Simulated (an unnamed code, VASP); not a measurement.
SiF: VASP beside the unnamed code

```xyz
4
Lattice="4.0335 0.0000 0.0000 0.0000 2.6701 0.0000 0.0000 0.0000 4.1181" Properties=species:S:1:pos:R:3 pbc="T T T"
Si    1.0084    1.3350    3.3439
Si    3.0251    1.3350    0.7742
F     1.0084    0.0000    1.2848
F     3.0251    0.0000    2.8332
```

Change from the starting cell: species swapped into the CdAu type (Pmma, No. 51).

Alike in both runs: task relaxation of cell and atoms; functional PBE; k mesh 4 × 6 × 4; occupations gaussian, width 0.1 eV; no spin polarisation.

```csv
,VASP,unnamed code
version,VASP 6.6.1,unnamed code
potentials or method,"VASP PAW PBE potentials, release 64 (Si, F), cutoff 600 eV","scalar-relativistic, plane waves, PAW"
valence electrons in the cell,22,22
```

|  | VASP | unnamed code | unnamed code less VASP |
| --- | --- | --- | --- |
| gap on the k mesh at the Fermi level, each at its own relaxed structure (eV) | none | none | - |
| relaxed volume (Å³/atom) | 14.65 | 16.32 | +1.671 |
| relaxed length of the cell vector where the two differ most in proportion (Å) | 4.902 | 5.467 | +0.5652 |

A gap of «none» marks a metal or a gap that the smearing closes. One of these differences is far larger than is usual between the two programs; its cause wasn't traced.

The k mesh is coarse, so the values compare programs but aren't converged. Noted on VASP's run: the volume moved by over 15 %.

Run times:

- unnamed code: 43 s of wall time on 1 thread of an Arm Neoverse V2, started by `dft run input.yaml --threads 1 --pin off --max-ram 2560MiB --backend cpu --events-out ev --progress --plain --runs-dir out`.

Each run was timed once on a host shared with other jobs, which can slow it. The unnamed code's time covers its whole relaxation, of 26 steps. The unnamed code was a development build.
